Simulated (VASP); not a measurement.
# MnO (P6_3mc) in VASP: single point with PBEsol

Aim: the single point of MnO with PBEsol.

Program: VASP 6.6.1. These are calculated values, not measurements. Logs are shortened: lines on timing, memory, paths and dates and some standing lists are left out, and cuts for length are marked.

## 1. The cell of the first run

Symmetry: P6_3mc, No. 186, hexagonal system. The conventional cell has a = 3.372 Å, b = 3.372 Å, c = 5.385 Å, α = 90.00°, β = 90.00°, γ = 120.00°. Within 2.6 Å of Mn (site symmetry 3m) lie 4 O at 1.96 to 2.08 Å. Within 2.6 Å of O (site symmetry 3m) lie 4 Mn at 1.96 to 2.08 Å.

## 2. Single point, PBEsol

File INCAR:

```
SYSTEM = MnO
PREC = Accurate
ENCUT = 520
EDIFF = 1E-7
ISMEAR = 0
SIGMA = 0.05
LREAL = .False.
LASPH = .True.
NELM = 60
ALGO = Normal
ISIF = 2
LWAVE = .False.
LCHARG = .True.
GGA = PS
LELF = .True.
LVHAR = .True.
NBANDS = 48
```

File KPOINTS:

```
Automatic mesh
0
Gamma
  6 6 4
  0 0 0
```

File POSCAR:

```
MnO
1.0
    3.3717001900      0.0000000000      0.0000000000
   -3.3717001800      5.8399560400      0.0000000000
    0.0000000000      0.0000000000      5.3854988200
Mn O
4 4
Direct
    0.3333333333      0.3333333334      0.0109600000
    0.6666666667      0.1666666666      0.5109600000
    0.3333333333      0.8333333333      0.0109600000
    0.6666666667      0.6666666666      0.5109600000
    0.3333333333      0.3333333334      0.3754700000
    0.6666666667      0.1666666666      0.8754700000
    0.3333333333      0.8333333333      0.3754700000
    0.6666666667      0.6666666666      0.8754700000
```

Potentials or basis: VASP PAW PBE potentials, release 64 (Mn_pv, O).

On the command line:

```
> cat potpaw_PBE.64/Mn_pv/POTCAR potpaw_PBE.64/O/POTCAR > POTCAR
> mpirun -np 1 vasp_std > vasp.out
```

OUTCAR:

```text
SYSTEM = MnO
   PREC = Accurate
   ENCUT = 520
   EDIFF = 1E-7
   ISMEAR = 0
   LREAL = .False.
   LASPH = .True.
   NELM = 60
   ISIF = 2
   GGA = PS

 ion  position               nearest neighbor table
   1  0.333  0.333  0.011-   5 1.96   6 2.08   8 2.08   6 2.08
   2  0.667  0.167  0.511-   6 1.96   5 2.08   7 2.08   5 2.08
   3  0.333  0.833  0.011-   7 1.96   8 2.08   6 2.08   8 2.08
   4  0.667  0.667  0.511-   8 1.96   7 2.08   5 2.08   7 2.08
   5  0.333  0.333  0.375-   1 1.96   2 2.08   4 2.08   2 2.08
   6  0.667  0.167  0.875-   2 1.96   1 2.08   3 2.08   1 2.08
   7  0.333  0.833  0.375-   3 1.96   4 2.08   2 2.08   4 2.08
   8  0.667  0.667  0.875-   4 1.96   3 2.08   1 2.08   3 2.08

  LATTYP: Found a simple orthorhombic cell.
 ALAT       =     3.3717001900
 B/A-ratio  =     1.5972650344
 C/A-ratio  =     1.7320508085

  Lattice vectors:

 A1 = (  -3.3717001900,   0.0000000000,   0.0000000000)
 A2 = (   0.0000000000,   0.0000000000,   5.3854988200)
 A3 = (   0.0000000100,   5.8399560400,   0.0000000000)

Analysis of symmetry for initial positions (statically):
=====================================================================
 Subroutine PRICEL returns following result:

  LATTYP: Found a hexagonal cell.
 ALAT       =     3.3717001900
 C/A-ratio  =     1.5972650344

  Lattice vectors:

 A1 = (   3.3717001900,   0.0000000000,   0.0000000000)
 A2 = (  -1.6858500903,   2.9199780206,   0.0000000000)
 A3 = (   0.0000000000,   0.0000000000,   5.3854988200)

   2 primitive cells build up your supercell.

 Routine SETGRP: Setting up the symmetry group for a
 simple orthorhombic supercell.

 Subroutine GETGRP returns: Found  4 space group operations
 (whereof  2 operations were pure point group operations)
 out of a pool of  8 trial point group operations.

The static configuration has the point symmetry C_1h.
 The point group associated with its full space group is C_2v.

Analysis of symmetry for dynamics (positions and initial velocities):
=====================================================================
 Subroutine PRICEL returns following result:

  LATTYP: Found a hexagonal cell.
 ALAT       =     3.3717001900
 C/A-ratio  =     1.5972650344

  Lattice vectors:

 A1 = (   3.3717001900,   0.0000000000,   0.0000000000)
[... 114 lines left out ...]
   LASPH  =      T    aspherical Exc in radial PAW
   ENCUT  =  520.0 eV  38.22 Ry    6.18 a.u.   6.27 12.54 10.01*2*pi/ulx,y,z
   NELM   =     60;   NELMIN=  2; NELMDL= -5     # of ELM steps
   EDIFF  = 0.1E-06   stopping-criterion for ELM
   LREAL  =      F    real-space projection
   EDIFFG = 0.1E-05   stopping-criterion for IOM
   NSW    =      0    number of steps for IOM
   IBRION =     -1    ionic relax: 0-MD 1-quasi-New 2-CG
   NFREE  =      0    steps in history (QN), initial steepest desc. (CG)
   ISIF   =      2    stress and relaxation
   ISYM   =      2    0-nonsym 1-usesym 2-fastsym
   POTIM  = 0.5000    time-step for ionic-motion
   TEBEG  =    0.0;   TEEND  =   0.0 temperature during run
   PSTRESS=    0.0 pullay stress
   NELECT =      76.0000    total number of electrons
   NUPDOWN=      -1.0000    fix difference up-down
   EMIN   =  10.00;   EMAX   =-10.00  energy-range for DOS
   EFERMI =   0.00;   METHOD = LEGACY
   ISMEAR =     0;   SIGMA  =   0.05  broadening in eV -4-tet -1-fermi 0-gaus
   EFERMI_NEDOS =   21; number of points for ismear=-14 and -15
   IALGO  =     38    algorithm
   IMIX   =      4    mixing-type and parameters
     AMIX     =   0.40;   BMIX     =  1.00
     AMIX_MAG =   1.60;   BMIX_MAG =  1.00
  volume/ion in A,a.u.               =      13.26        89.45
  Fermi-wavevector in a.u.,A,eV,Ry     =   1.465046  2.768535 29.202990  2.146359
  Thomas-Fermi vector in A             =   2.580949
   LORBIT       =      0    0 simple, 1 ext, 2 COOP (PROOUT), +10 PAW based schemes
   GGA     = PS    functional components
   LHFCALC =     F    Hartree Fock is set to
   AEXX    =    0.0000 exact exchange contribution
   IVDW    =     0    specifies the selected vdW correction
   LEPSILON=     F    determine dielectric tensor
   LRPA    =     F    only Hartree local field effects (RPA)
 non-spin polarized calculation
 Gauss-broadening in eV      SIGMA  =   0.05
  energy-cutoff  :      520.00
  volume of cell :      106.04
 maximum number of plane-waves:      2896
 NGX is ok and might be reduce to    28
   NGX = 13   NGY = 25   NGZ = 21

 number of electron      75.9999996 magnetization

 Free energy of the ion-electron system (eV)
  ---------------------------------------------------
  ext. energy  EPLUGINS =         0.00000000
  ---------------------------------------------------
  free energy    TOTEN  =       -62.07408344 eV

  energy without entropy =      -62.04866948  energy(sigma->0) =      -62.06137646

 E-fermi :   4.9517     XC(G=0): -11.0268

 val. band max:        4.9504014961   @ k =  -0.3333   0.3333   0.0000
 cond. band min:       4.9561819915   @ k =   0.5000   0.5000   0.2500
 fundamental gap:      0.0057804954
 Fermi energy:         4.9517328203

 k-point     1 :       0.0000    0.0000    0.0000
  band No.  band energies     occupation
      1     -43.1081      2.00000
      2     -43.0907      2.00000
      3     -43.0770      2.00000
      4     -43.0657      2.00000
      5     -42.9430      2.00000
      6     -42.9374      2.00000
[... 1213 lines left out ...]
     47       6.0308      0.00000
     48       6.0308      0.00000

 [... further k-points ...]
[... 5 lines left out ...]
  --------------------------------------------------------------------------------------
  -------------------------------------------------------------------------------------
  Total      -24.4361571    -24.6305090    -20.1890065     -0.0000000      0.0000000      0.0000000
  in kB     -369.1977339   -372.1341329   -305.0289551     -0.0000006      0.0000000      0.0000000
  external PRESSURE =    -348.7869406 kB  Pullay stress =       0.0000000 kB

 VOLUME and BASIS-vectors are now :
 -----------------------------------------------------------------------------
  energy-cutoff  :      520.00
  volume of cell :      106.04
      direct lattice vectors                 reciprocal lattice vectors
     3.371700190  0.000000000  0.000000000     0.296586275  0.171234165  0.000000000
    -3.371700180  5.839956040  0.000000000     0.000000000  0.171234166  0.000000000
     0.000000000  0.000000000  5.385498820     0.000000000  0.000000000  0.185683821

 POSITION                                       TOTAL-FORCE (eV/Angst)
 -----------------------------------------------------------------------------------
      0.00000      1.94665      0.05903        -0.000000     -0.026621     -0.209727
      1.68585      0.97333      2.75177         0.000000      0.026621     -0.209727
     -1.68585      4.86663      0.05903        -0.000000     -0.026621     -0.209727
      0.00000      3.89330      2.75177         0.000000      0.026621     -0.209727
      0.00000      1.94665      2.02209        -0.000000     -0.026615      0.209727
      1.68585      0.97333      4.71484         0.000000      0.026615      0.209727
     -1.68585      4.86663      2.02209        -0.000000     -0.026615      0.209727
      0.00000      3.89330      4.71484         0.000000      0.026615      0.209727
 -----------------------------------------------------------------------------------
    total drift:                                0.000001      0.000002      0.003647

  FREE ENERGIE OF THE ION-ELECTRON SYSTEM (eV)
  ---------------------------------------------------
  free  energy   TOTEN  =       -62.0740834358 eV

  energy  without entropy=      -62.0486694773  energy(sigma->0) =      -62.06137646
```

OSZICAR:

```text
N       E                     dE             d eps       ncg     rms          rms(c)
DAV:   1     0.102789801429E+04    0.10279E+04   -0.42702E+04  4680   0.189E+03
DAV:   2     0.589697373539E+02   -0.96893E+03   -0.92093E+03  4704   0.558E+02
DAV:   3    -0.689036966740E+02   -0.12787E+03   -0.12213E+03  5504   0.190E+02
DAV:   4    -0.758605254109E+02   -0.69568E+01   -0.67239E+01  5528   0.402E+01
DAV:   5    -0.760156850159E+02   -0.15516E+00   -0.15385E+00  5664   0.651E+00    0.332E+01
DAV:   6    -0.874850009383E+02   -0.11469E+02   -0.33338E+02  5808   0.102E+02    0.597E+01
DAV:   7    -0.615577760057E+02    0.25927E+02   -0.13129E+02  5904   0.841E+01    0.943E+00
DAV:   8    -0.622505431008E+02   -0.69277E+00   -0.11753E+01  5016   0.139E+01    0.401E+00
DAV:   9    -0.620709484902E+02    0.17959E+00   -0.11586E+00  5216   0.429E+00    0.108E+00
DAV:  10    -0.620781764576E+02   -0.72280E-02   -0.63733E-02  4888   0.136E+00    0.869E-01
DAV:  11    -0.620764008229E+02    0.17756E-02   -0.64594E-03  5240   0.446E-01    0.381E-01
DAV:  12    -0.620743545751E+02    0.20462E-02   -0.15295E-02  6200   0.552E-01    0.154E-01
DAV:  13    -0.620741088365E+02    0.24574E-03   -0.12632E-03  5136   0.197E-01    0.538E-02
DAV:  14    -0.620740870455E+02    0.21791E-04   -0.16091E-04  5384   0.512E-02    0.191E-02
DAV:  15    -0.620740834186E+02    0.36269E-05   -0.20147E-05  5520   0.275E-02    0.544E-03
DAV:  16    -0.620740834393E+02   -0.20742E-07   -0.71467E-06  5008   0.100E-02    0.458E-03
DAV:  17    -0.620740834358E+02    0.35052E-08   -0.31484E-07  3712   0.380E-03
   1 F= -.62074083E+02 E0= -.62061376E+02  d E =-.254140E-01
```

stdout:

```text
POSCAR found type information on POSCAR MnO
 POSCAR found :  2 types and       8 ions
 scaLAPACK will be used
 -----------------------------------------------------------------------------
|                                                                             |
|                                                                             |
|     You enforced a specific xc type in the INCAR file but a different       |
|     I HOPE YOU KNOW WHAT YOU ARE DOING!                                     |
|                                                                             |
 -----------------------------------------------------------------------------

 LDA part: xc-table for (Slater+PW92), standard interpolation
 POSCAR, INCAR and KPOINTS ok, starting setup
 FFT: planning ... GRIDC
 FFT: planning ... GRID_SOFT
 FFT: planning ... GRID
 WAVECAR not read
 entering main loop
```

Wall time 2.2 min (1 thread of Intel Xeon Platinum 8559C (Emerald Rapids), shared host); peak memory 0.33 GiB.

Results:

* Free energy: -62.0741 eV
* Pressure: -34.9 GPa
* Largest force: 0.211 eV/Å
* Band gap on the k mesh: zero (band 38 reaches 5.32 eV, above the bottom of band 39 at 4.76 eV)

Forces on the atoms (eV/Å):
```
Mn   0.000 -0.027 -0.210
Mn   0.000  0.027 -0.210
Mn   0.000 -0.027 -0.210
Mn   0.000  0.027 -0.210
O    0.000 -0.027  0.210
O    0.000  0.027  0.210
O    0.000 -0.027  0.210
O    0.000  0.027  0.210
```

Stress tensor (GPa, compression positive):
```
-36.92   0.00   0.00
  0.00 -37.21   0.00
  0.00   0.00 -30.50
```

Levels at points of the mesh, in eV from the Fermi level:
| k point | band 34 | band 35 | band 36 | band 37 | band 38 | band 39 | band 40 | band 41 | band 42 | band 43 |
| --- | --- | --- | --- | --- | --- | --- | --- | --- | --- | --- |
| (0.00, 0.00, 0.00) | -0.39 | -0.33 | -0.24 | -0.23 | -0.19 | -0.19 | -0.01 | 0.20 | 0.39 | 0.84 |
| (0.50, 0.00, 0.00) | -0.33 | -0.24 | -0.24 | -0.23 | -0.23 | -0.01 | -0.01 | 0.19 | 0.19 | 0.39 |
| (0.00, 0.50, 0.00) | -0.67 | -0.10 | -0.10 | 0.03 | 0.03 | 0.25 | 0.25 | 0.60 | 0.60 | 1.04 |
| (0.50, 0.50, 0.00) | -0.39 | -0.36 | -0.36 | -0.22 | -0.22 | -0.03 | -0.03 | 0.38 | 0.38 | 0.50 |
| (0.00, 0.00, 0.50) | -0.39 | -0.17 | -0.17 | -0.15 | -0.15 | 0.32 | 0.32 | 0.63 | 0.63 | 0.70 |
| (0.50, 0.00, 0.50) | -0.17 | -0.17 | -0.17 | -0.15 | -0.15 | -0.15 | -0.15 | 0.63 | 0.63 | 0.63 |
| (0.00, 0.50, 0.50) | -0.36 | -0.36 | -0.36 | 0.37 | 0.37 | 0.37 | 0.37 | 0.79 | 0.79 | 0.79 |
| (0.50, 0.50, 0.50) | -0.22 | -0.22 | -0.22 | -0.03 | -0.03 | -0.03 | -0.03 | 0.47 | 0.47 | 0.47 |

Caveat: the PAW data sets were made with another functional, which shifts forces and pressure a little; the run has no spin polarisation; semilocal functionals often make such compounds metallic where correlation or magnetic order opens a gap, which also shifts bond lengths. Spin polarisation is off, so any magnetic state and its effect on volume and gap are missing.
